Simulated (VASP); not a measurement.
# TiPt3 (P4/mmm) in VASP: notebook

TiPt3 is run at these levels: PBEsol; tasks: single point.

Everything below comes from runs of VASP 6.6.1. Logs are shortened: lines on timing, memory, paths and dates and some standing lists are left out, and cuts for length are marked.

### Step 1. The cell of the first run

It takes space group P4/mmm (No. 123, tetragonal). The conventional cell has a = 3.782 Å, b = 3.782 Å, c = 3.970 Å, α = 90.00°, β = 90.00°, γ = 90.00°. Within 3.5 Å of Ti (site symmetry 4/mmm) lie 12 Pt at 2.67 to 2.74 Å. Within 3.5 Å of Pt (site symmetry mmm) lie 8 Pt at 2.67 to 2.74 Å and 4 Ti at 2.74 Å. Within 3.5 Å of Pt (site symmetry 4/mmm) lie 4 Ti at 2.67 Å and 8 Pt at 2.74 Å.

### Step 2. Single point, PBEsol (biaxial strain in the a-b plane: -3.0 %)

INCAR

```
  PREC = Accurate
  ENCUT = 550
  EDIFF = 1E-6
  ISMEAR = 0
  SIGMA = 0.1
  LREAL = F
  LASPH = T
  NELM = 300
  ALGO = All
  ISIF = 2
  LWAVE = F
  LCHARG = T
  GGA = PS
  LVHAR = T
  NBANDS = 29
  GGA_COMPAT = F
  ISEARCH = 1
  KPAR = 4
```

KPOINTS

```
Automatic mesh
0
Gamma
  14 14 14
```

POSCAR

```
TiPt3
1.0
    3.7823731135      0.0000000000      0.0000000000
    0.0000000000      3.7823731135      0.0000000000
    0.0000000000      0.0000000000      3.9695420923
Ti Pt
1 3
Direct
    0.0000000000      0.0000000000      0.0000000000
    0.0000000000      0.5000000000      0.5000000000
    0.5000000000      0.0000000000      0.5000000000
    0.5000000000      0.5000000000      0.0000000000
```

Potentials or basis: VASP PAW PBE potentials, release 64 (Ti_sv, Pt).

Run with:

```console
cat potpaw_PBE.64/Ti_sv/POTCAR potpaw_PBE.64/Pt/POTCAR > POTCAR
mpirun -np 4 vasp_std > vasp.out
```

OUTCAR:

```text
PREC = Accurate
   ENCUT = 550
   EDIFF = 1E-6
   ISMEAR = 0
   LREAL = F
   LASPH = T
   NELM = 300
   ISIF = 2
   GGA = PS

 ion  position               nearest neighbor table
   1  0.000  0.000  0.000-   4 2.67   4 2.67   4 2.67   4 2.67   3 2.74   2 2.74   3 2.74   2 2.74
                             3 2.74   2 2.74   3 2.74   2 2.74
   2  0.000  0.500  0.500-   3 2.67   3 2.67   3 2.67   3 2.67   4 2.74   1 2.74   1 2.74   1 2.74
                             4 2.74   4 2.74   4 2.74   1 2.74
   3  0.500  0.000  0.500-   2 2.67   2 2.67   2 2.67   2 2.67   4 2.74   1 2.74   4 2.74   4 2.74
                             1 2.74   4 2.74   1 2.74   1 2.74
   4  0.500  0.500  0.000-   1 2.67   1 2.67   1 2.67   1 2.67   3 2.74   2 2.74   3 2.74   3 2.74
                             3 2.74   2 2.74   2 2.74   2 2.74

  LATTYP: Found a simple tetragonal cell.
 ALAT       =     3.7823731135
 C/A-ratio  =     1.0494845361

  Lattice vectors:

 A1 = (   3.7823731135,   0.0000000000,   0.0000000000)
 A2 = (   0.0000000000,   3.7823731135,   0.0000000000)
 A3 = (   0.0000000000,   0.0000000000,   3.9695420923)

Analysis of symmetry for initial positions (statically):
=====================================================================
 Subroutine PRICEL returns:
 Original cell was already a primitive cell.

 Routine SETGRP: Setting up the symmetry group for a
 simple tetragonal supercell.

 Subroutine GETGRP returns: Found 16 space group operations
 (whereof 16 operations were pure point group operations)
 out of a pool of 16 trial point group operations.

The static configuration has the point symmetry D_4h.

Analysis of symmetry for dynamics (positions and initial velocities):
=====================================================================
 Subroutine PRICEL returns:
 Original cell was already a primitive cell.

 Routine SETGRP: Setting up the symmetry group for a
 simple tetragonal supercell.

 Subroutine GETGRP returns: Found 16 space group operations
 (whereof 16 operations were pure point group operations)
 out of a pool of 16 trial point group operations.

The dynamic configuration has the point symmetry D_4h.

 Subroutine INISYM returns: Found 16 space group operations
 (whereof 16 operations are pure point group operations),
 and found     1 'primitive' translations

----------------------------------------------------------------------------------------

                                     Primitive cell

  volume of cell :      56.7896

  direct lattice vectors                    reciprocal lattice vectors
     3.782373113  0.000000000  0.000000000     0.264384282  0.000000000  0.000000000
     0.000000000  3.782373113  0.000000000     0.000000000  0.264384282  0.000000000
     0.000000000  0.000000000  3.969542092     0.000000000  0.000000000  0.251918226

  length of vectors
     3.782373113  3.782373113  3.969542092     0.264384282  0.264384282  0.251918226

  position of ions in fractional coordinates (direct lattice)
     0.000000000  0.000000000  0.000000000
     0.000000000  0.500000000  0.500000000
     0.500000000  0.000000000  0.500000000
     0.500000000  0.500000000  0.000000000

  ion indices of the primitive-cell ions
   primitive index   ion index
                 1           1
                 2           2
                 3           3
                 4           4

----------------------------------------------------------------------------------------

 KPOINTS: Automatic mesh

Automatic generation of k-mesh.
 Grid dimensions read from file:
 generate k-points for:   14   14   14

 Generating k-lattice:

  Cartesian coordinates                     Fractional coordinates (reciprocal lattice)
     0.018884592  0.000000000  0.000000000     0.071428571  0.000000000  0.000000000
     0.000000000  0.018884592  0.000000000     0.000000000  0.071428571  0.000000000
     0.000000000  0.000000000  0.017994159     0.000000000  0.000000000  0.071428571

  Length of vectors
     0.018884592  0.018884592  0.017994159

  Shift w.r.t. Gamma in fractional coordinates (k-lattice)
     0.000000000  0.000000000  0.000000000

 Subroutine IBZKPT returns following result:
 ===========================================

 Found    288 irreducible k-points:

 Following reciprocal coordinates:
            Coordinates               Weight
  0.000000  0.000000  0.000000      1.000000
  0.071429  0.000000  0.000000      4.000000
  0.142857  0.000000  0.000000      4.000000
  0.214286  0.000000  0.000000      4.000000
  0.285714  0.000000  0.000000      4.000000
  0.357143  0.000000  0.000000      4.000000
[... 16 lines left out ...]
  0.285714  0.214286  0.000000      8.000000
  0.357143  0.214286  0.000000      8.000000
 [... further k-points ...]
   k-points           NKPTS =    288   k-points in BZ     NKDIM =    288   number of bands    NBANDS=     29
   number of dos      NEDOS =    301   number of ions     NIONS =      4
   total plane-waves  NPLWV =  27000
   dimension x,y,z NGX =    30 NGY =   30 NGZ =   30
   dimension x,y,z NGXF=    60 NGYF=   60 NGZF=   60
   ions per type =               1   3
   NGX,Y,Z   is equivalent  to a cutoff of  13.19, 13.19, 12.56 a.u.
   NGXF,Y,Z  is equivalent  to a cutoff of  26.37, 26.37, 25.13 a.u.
 SYSTEM =  unknown system
   PREC   = accura    normal or accurate (medium, high low for compatibility)
   ISTART =      0    job   : 0-new  1-cont  2-samecut
   ICHARG =      2    charge: 1-file 2-atom 10-const
   ISPIN  =      1    spin polarized calculation?
   LNONCOLLINEAR =      F non collinear calculations
   LSORBIT =      F    spin-orbit coupling
   LASPH  =      T    aspherical Exc in radial PAW
   ENCUT  =  550.0 eV  40.42 Ry    6.36 a.u.   7.23  7.23  7.59*2*pi/ulx,y,z
   NELM   =    300;   NELMIN=  2; NELMDL= -5     # of ELM steps
   EDIFF  = 0.1E-05   stopping-criterion for ELM
   LREAL  =      F    real-space projection
   EDIFFG = 0.1E-04   stopping-criterion for IOM
   NSW    =      0    number of steps for IOM
   IBRION =     -1    ionic relax: 0-MD 1-quasi-New 2-CG
   NFREE  =      0    steps in history (QN), initial steepest desc. (CG)
   ISIF   =      2    stress and relaxation
   ISYM   =      2    0-nonsym 1-usesym 2-fastsym
   POTIM  = 0.5000    time-step for ionic-motion
   TEBEG  =    0.0;   TEEND  =   0.0 temperature during run
   PSTRESS=    0.0 pullay stress
   NELECT =      42.0000    total number of electrons
   NUPDOWN=      -1.0000    fix difference up-down
   EMIN   =  10.00;   EMAX   =-10.00  energy-range for DOS
   EFERMI =   0.00;   METHOD = LEGACY
   ISMEAR =     0;   SIGMA  =   0.10  broadening in eV -4-tet -1-fermi 0-gaus
   EFERMI_NEDOS =   21; number of points for ismear=-14 and -15
   IALGO  =     58    algorithm
   IMIX   =      4    mixing-type and parameters
     AMIX     =   0.40;   BMIX     =  1.00
     AMIX_MAG =   1.60;   BMIX_MAG =  1.00
  volume/ion in A,a.u.               =      14.20        95.81
  Fermi-wavevector in a.u.,A,eV,Ry     =   1.480477  2.797695 29.821398  2.191811
  Thomas-Fermi vector in A             =   2.594506
   LORBIT       =      0    0 simple, 1 ext, 2 COOP (PROOUT), +10 PAW based schemes
   GGA     = PS    functional components
   LHFCALC =     F    Hartree Fock is set to
   AEXX    =    0.0000 exact exchange contribution
   IVDW    =     0    specifies the selected vdW correction
   LEPSILON=     F    determine dielectric tensor
   LRPA    =     F    only Hartree local field effects (RPA)
 non-spin polarized calculation
 Gauss-broadening in eV      SIGMA  =   0.10
  energy-cutoff  :      550.00
  volume of cell :       56.79
 maximum number of plane-waves:      1682
 NGX is ok and might be reduce to    30

 number of electron      42.0000008 magnetization

 Free energy of the ion-electron system (eV)
  ---------------------------------------------------
  ext. energy  EPLUGINS =         0.00000000
  ---------------------------------------------------
  free energy    TOTEN  =       -32.60846014 eV

  energy without entropy =      -32.60295172  energy(sigma->0) =      -32.60570593

 E-fermi :  12.4703     XC(G=0): -13.6626

 val. band max:       12.4697539923   @ k =   0.3571   0.0000   0.0000
 cond. band min:      12.4728681572   @ k =   0.0714   0.0000   0.0000
 fundamental gap:      0.0031141649
 Fermi energy:        12.4702794340

 k-point     1 :       0.0000    0.0000    0.0000
  band No.  band energies     occupation
      1     -45.4327      2.00000
      2     -21.7743      2.00000
      3     -21.7666      2.00000
      4     -21.7666      2.00000
      5       1.7643      2.00000
      6       4.5622      2.00000
[... 21 lines left out ...]
     28      14.8486      0.00000
     29      20.8189      0.00000

 k-point     2 :       0.0714    0.0000    0.0000
  band No.  band energies     occupation
      1     -45.4326      2.00000
      2     -21.7745      2.00000
      3     -21.7687      2.00000
      4     -21.7670      2.00000
      5       1.8379      2.00000
      6       4.6113      2.00000
[... 21 lines left out ...]
     28      15.3436      0.00000
     29      20.7609      0.00000

 k-point     3 :       0.1429    0.0000    0.0000
  band No.  band energies     occupation
      1     -45.4321      2.00000
      2     -21.7753      2.00000
      3     -21.7746      2.00000
      4     -21.7681      2.00000
      5       2.0558      2.00000
      6       4.7535      2.00000
[... 21 lines left out ...]
     28      16.2523      0.00000
     29      20.4864      0.00000

 k-point     4 :       0.2143    0.0000    0.0000
  band No.  band energies     occupation
      1     -45.4315      2.00000
      2     -21.7831      2.00000
      3     -21.7764      2.00000
      4     -21.7698      2.00000
      5       2.4071      2.00000
      6       4.9722      2.00000
[... 597 lines left out ...]
     28      18.0561      0.00000
     29      19.5221      0.00000

 k-point    23 :       0.2857    0.2143    0.0000
  band No.  band energies     occupation
      1     -45.4302      2.00000
      2     -21.7929      2.00000
      3     -21.7805      2.00000
      4     -21.7795      2.00000
      5       3.4040      2.00000
      6       5.6071      2.00000
[... 21 lines left out ...]
     28      18.9090      0.00000
     29      19.0503      0.00000

 k-point    24 :       0.3571    0.2143    0.0000
  band No.  band energies     occupation
      1     -45.4298      2.00000
      2     -21.7983      2.00000
      3     -21.7818      2.00000
      4     -21.7805      2.00000
      5       3.8931      2.00000
      6       5.8060      2.00000
[... 21 lines left out ...]
     28      18.7019      0.00000
     29      19.8078      0.00000

 [... further k-points ...]

------------------------ aborting loop because EDIFF is reached ----------------------------------------

  FORCE on cell =-STRESS in cart. coord.  units (eV):
  Direction    XX          YY          ZZ          XY          YZ          ZX
  --------------------------------------------------------------------------------------
  -------------------------------------------------------------------------------------
  Total        5.8332728      5.8332728      2.0595510      0.0000000      0.0000000      0.0000000
  in kB      164.5711571    164.5711571     58.1050641      0.0000000      0.0000000      0.0000000
  external PRESSURE =     129.0824594 kB  Pullay stress =       0.0000000 kB

 VOLUME and BASIS-vectors are now :
 -----------------------------------------------------------------------------
  energy-cutoff  :      550.00
  volume of cell :       56.79
      direct lattice vectors                 reciprocal lattice vectors
     3.782373113  0.000000000  0.000000000     0.264384282  0.000000000  0.000000000
     0.000000000  3.782373113  0.000000000     0.000000000  0.264384282  0.000000000
     0.000000000  0.000000000  3.969542092     0.000000000  0.000000000  0.251918226

 POSITION                                       TOTAL-FORCE (eV/Angst)
 -----------------------------------------------------------------------------------
      0.00000      0.00000      0.00000         0.000000      0.000000      0.000000
      0.00000      1.89119      1.98477         0.000000      0.000000      0.000000
      1.89119      0.00000      1.98477         0.000000      0.000000      0.000000
      1.89119      1.89119      0.00000         0.000000      0.000000      0.000000
 -----------------------------------------------------------------------------------
    total drift:                                0.000000      0.000000     -0.000000

  FREE ENERGIE OF THE ION-ELECTRON SYSTEM (eV)
  ---------------------------------------------------
  free  energy   TOTEN  =       -32.6084601368 eV

  energy  without entropy=      -32.6029536418  energy(sigma->0) =      -32.60570689
```

Wall time 2.1 min (4 MPI ranks of AMD EPYC 7R13 (Zen 3), shared host); peak memory 0.94 GiB.

What came out:

- Free energy: -32.6085 eV
- Pressure: 12.9 GPa
- Band gap on the k mesh: zero (bands 21 and 22 overlap by 1.39 eV)

Stress tensor (GPa, compression positive):
```
16.46  0.00  0.00
 0.00 16.46  0.00
 0.00  0.00  5.81
```

Caveat: the cell differs from its parent crystal (biaxial strain in the a-b plane: -3.0 %); the stress differs along the axes, from 6 to 16 GPa; the PAW data sets were made with another functional, which shifts forces and pressure a little; spin-orbit coupling is left out, which moves the levels of the heavy elements.

### Step 3. Single point, PBEsol (biaxial strain in the a-b plane: -3.0 %, then relaxed in part)

INCAR

```
SYSTEM = TiPt3
ALGO = Fast
EDIFF = 1E-6
ENCUT = 520
GGA = PS
ISIF = 2
ISMEAR = 0
LASPH = .True.
LCHARG = .False.
LREAL = .False.
LWAVE = .False.
NBANDS = 29
NELM = 60
PREC = Accurate
SIGMA = 0.1
```

KPOINTS

```
k-points
0
Gamma
  14 14 14
  0 0 0
```

POSCAR: that of step 2 with these lines changed.

```diff
@@ -4,3 +4,3 @@
     0.0000000000      3.7823731135      0.0000000000
-    0.0000000000      0.0000000000      3.9695420923
+    0.0000000000      0.0000000000      4.0235215021
 Ti Pt
```

Potentials or basis: VASP PAW PBE potentials, release 64 (Ti_sv, Pt).

Run with:

```console
cat potpaw_PBE.64/Ti_sv/POTCAR potpaw_PBE.64/Pt/POTCAR > POTCAR
mpirun -np 1 vasp_std > vasp.out
```

Run time: 24 min. Hardware: 1 thread of Intel Xeon 8259CL, shared host; peak memory 0.5 GiB.

It converged, with:

```yaml
Free_energy: -32.6226 eV
Pressure: 8.8 GPa
Band_gap_on_the_k_mesh: zero (bands 21 and 22 overlap by 1.32 eV)
```

Stress tensor (GPa, compression positive):
```
13.27  0.00  0.00
 0.00 13.27  0.00
 0.00  0.00 -0.25
```

Levels at points of the mesh, in eV from the Fermi level:
```
           k point  band 18  band 19  band 20  band 21  band 22  band 23  band 24  band 25
(0.00, 0.00, 0.00)    -0.15    -0.15     0.49     0.72     1.34     1.54     1.96     1.96
(0.50, 0.00, 0.00)    -2.81    -2.68    -1.62    -0.34    -0.31    -0.14     0.56     0.64
(0.50, 0.50, 0.00)    -3.10    -2.57    -2.15    -2.12     0.31     0.31     0.47     2.03
(0.00, 0.00, 0.50)    -2.54    -2.54    -1.09    -0.05    -0.05     0.23     0.49     1.00
(0.50, 0.00, 0.50)    -3.24    -2.63    -2.50    -2.49     0.11     0.21     0.32     1.33
(0.50, 0.50, 0.50)    -0.79    -0.78    -0.78    -0.63    -0.38    -0.38     1.17     1.34
```

Caveat: the cell differs from its parent crystal (biaxial strain in the a-b plane: -3.0 %, then relaxed in part); the stress differs along the axes, from -0 to 13 GPa; the PAW data sets were made with another functional, which shifts forces and pressure a little; spin-orbit coupling is left out, which moves the levels of the heavy elements.

### Step 4. Single point, PBEsol (biaxial strain in the a-b plane: -1.5 %)

INCAR

```
PREC = Accurate ; ENCUT = 520
EDIFF = 1E-6 ; ISMEAR = 0
SIGMA = 0.1 ; LREAL = False
LASPH = True ; NELM = 60
ALGO = Fast ; ISIF = 2
LWAVE = False ; LCHARG = False
GGA = PS ; NBANDS = 29
```

KPOINTS

```
regular mesh
0
Gamma
  14 14 14
```

POSCAR

```
TiPt3
1.0
    3.8408634193      0.0000000000      0.0000000000
    0.0000000000      3.8408634193      0.0000000000
    0.0000000000      0.0000000000      3.9344479087
Ti Pt
1 3
Direct
    0.0000000000      0.0000000000      0.0000000000
    0.0000000000      0.5000000000      0.5000000000
    0.5000000000      0.0000000000      0.5000000000
    0.5000000000      0.5000000000      0.0000000000
```

Run with:

```console
cat potpaw_PBE.64/Ti_sv/POTCAR potpaw_PBE.64/Pt/POTCAR > POTCAR
mpirun -np 1 vasp_std > vasp.out
```

It took 29 min on 1 thread of Intel Xeon 8259CL, shared host; peak memory 0.5 GiB.

The run converged. Its results:

| Item | Value |
| --- | --- |
| Free energy | -32.7257 eV |
| Pressure | 5.8 GPa |
| Band gap on the k mesh | zero (bands 21 and 22 overlap by 1.62 eV) |

Stress tensor (GPa, compression positive):
```
7.38 0.00 0.00
0.00 7.38 0.00
0.00 0.00 2.68
```

Levels at points of the mesh, in eV from the Fermi level:
```tsv
k point	band 17	band 18	band 19	band 20	band 21	band 22	band 23	band 24	band 25	band 26
(0.00, 0.00, 0.00)	-0.52	-0.01	-0.01	0.22	1.21	1.40	1.47	1.70	1.70	2.06
(0.50, 0.00, 0.00)	-2.83	-2.76	-2.67	-1.47	-0.27	-0.25	-0.01	0.49	0.74	2.03
(0.50, 0.50, 0.00)	-3.16	-3.16	-2.56	-2.27	-2.25	0.24	0.24	0.40	1.73	1.73
(0.00, 0.00, 0.50)	-2.72	-2.66	-2.66	-1.28	-0.16	-0.16	0.22	0.36	0.86	2.17
(0.50, 0.00, 0.50)	-3.26	-3.22	-2.58	-2.40	-2.38	0.17	0.21	0.33	1.46	1.47
(0.50, 0.50, 0.50)	-1.12	-0.78	-0.77	-0.77	-0.52	-0.41	-0.41	1.22	1.27	1.27
```

Caveat: the cell differs from its parent crystal (biaxial strain in the a-b plane: -1.5 %); the cell stands under pressure; the PAW data sets were made with another functional, which shifts forces and pressure a little; spin-orbit coupling is left out, which moves the levels of the heavy elements.

### Step 5. Summary

```csv
cell,cutoff (eV),second try,further INCAR settings,gap on the mesh (eV),pressure (GPa)
"a = 3.782, b = 3.782, c = 3.970 Å, 4 atoms",550,not_converged,ALGO = All; EDIFF = 1e-06; NBANDS = 29,none,12.9
"a = 3.782, b = 3.782, c = 4.024 Å, 4 atoms",520,-,ALGO = Fast; EDIFF = 1e-06; NBANDS = 29,none,8.8
"a = 3.841, b = 3.841, c = 3.934 Å, 4 atoms",520,-,ALGO = Fast; EDIFF = 1e-06; NBANDS = 29,none,5.8
```

Alike in all rows: task single point; level PBEsol; potentials or basis VASP PAW PBE potentials, release 64 (Ti_sv, Pt); no spin polarisation; k mesh 14 × 14 × 14; smearing gaussian 0.1 eV.

Caveats: the PAW data sets were made with another functional, which shifts forces and pressure a little; spin-orbit coupling is left out, which moves the levels of the heavy elements; the stress differs along the axes, from 6 to 16 GPa (at least some runs); the stress differs along the axes, from -0 to 13 GPa (at least some runs); the cell stands under pressure (at least some runs).

Total energies depend on the potentials used, so only differences within one code and one set of settings carry meaning.
